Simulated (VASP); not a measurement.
PbF2: single point with PBE

Crystal: PbF2.

```
CELL_PARAMETERS angstrom
0.00000 2.95795 2.95795
2.95795 0.00000 2.95795
2.95795 2.95795 0.00000
ATOMIC_POSITIONS crystal
Pb 0.00000 0.00000 0.00000
F 0.75000 0.75000 0.75000
F 0.25000 0.25000 0.25000
```

| Item | Value |
| --- | --- |
| Program | VASP 6.6.1 |
| Task | single point |
| Functional | PBE |
| Potentials or basis | VASP PAW PBE potentials, release 64 (Pb_d, F) |
| Cutoff | 520 eV |
| k mesh | 4 × 4 × 4 |
| Occupations | gaussian, width 0.1 eV |
| Spin | no spin polarisation |
| Dipole correction | no |
| k mesh for the DOS | 6 × 6 × 6 |
| Occupations for the DOS | tetrahedron |
| Further INCAR settings | ALGO = Normal; EDIFF = 1e-06; NBANDS = 21 |

```json
{"Valence electrons inside the program's atomic spheres": "Pb 11.71; F 6.07"}
```

Levels at points of the mesh, in eV from the valence-band top:
```csv
k point,band 11,band 12,band 13,band 14,band 15,band 16,band 17,band 18
"(0.00, 0.00, 0.00)",-2.49,-1.99,-1.99,-1.99,6.80,6.80,6.80,10.68
"(0.50, 0.00, 0.00)",-2.70,-2.16,-2.16,-0.01,5.05,7.71,7.71,13.25
"(0.50, 0.50, 0.00)",-1.57,-1.56,-1.56,-0.12,4.44,7.94,7.94,8.97
```

Run time: 35 s on 1 thread of Intel Xeon 8259CL, with other jobs on the host, peak memory 0.17 GiB.

Caveat: the k points lie up to 0.46 Å⁻¹ apart; spin-orbit coupling is left out, which moves the levels of the heavy elements.
